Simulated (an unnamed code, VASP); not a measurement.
## Mg in VASP and in the unnamed code

File INCAR:

```
ALGO = Normal
EDIFF = 1E-6
ENCUT = 520
ISIF = 2
ISMEAR = -1
LASPH = True
LCHARG = True
LELF = True
LREAL = False
LVHAR = True
LWAVE = False
NBANDS = 7
NELM = 100
PREC = Accurate
SIGMA = 0.1
```

File KPOINTS:

```
k-points
0
Gamma
  12 12 12
```

Contents of POSCAR:

```
Mg
1.0
    2.9970469533      0.0000000000      0.0000000000
    0.0000000000      2.9970469533      0.0000000000
    0.0000000000      0.0000000000      2.9970469533
Mg
1
Direct
    0.0000000000      0.0000000000      0.0000000000
```

Input for the unnamed code:

```yaml
crystal:
  lattice:
    - [2.9970469533, 0.0, 0.0]
    - [0.0, 2.9970469533, 0.0]
    - [0.0, 0.0, 2.9970469533]
  atoms:
    - { symbol: Mg, position: [0.0, 0.0, 0.0] }
hamiltonian:
  xc: lda
  pseudopotentials:
    kind: paw
    paw:
      Mg: "pseudopotentials/Mg.paw"
basis:
  ecutwfc: 420
  fft_grid_basis: typed
kpoints:
  mp_grid: { grid: [12, 12, 12], shift: [0, 0, 0] }
magnetization:
  spin_polarized: false
scf:
  occupations: { method: fermi_dirac, width: 0.1 }
  lower_state_search: "off"
output:
  stress: true
```

Alike in both runs: task single point; functional LDA; k mesh 12 × 12 × 12; occupations fermi-dirac, width 0.1 eV; no spin polarisation.

|  | VASP | unnamed code |
| --- | --- | --- |
| version | VASP 6.6.1 | unnamed code |
| potentials or method | VASP PAW LDA potentials, release 64 (Mg), cutoff 520 eV | plane waves (420 eV) with PAW, scalar-relativistic |
| valence electrons in the cell | 2 | 10 |

|  | VASP | unnamed code | unnamed code less VASP |
| --- | --- | --- | --- |
| pressure (GPa) | -1.1 | -0.9 | +0.21 |

LDA's correlation is that of Perdew and Zunger in VASP and of Perdew and Wang (1992) in the unnamed code. VASP's potentials hold 2 valence electrons a cell and the unnamed code's 10, so a difference there can come from the potentials and not from the codes.
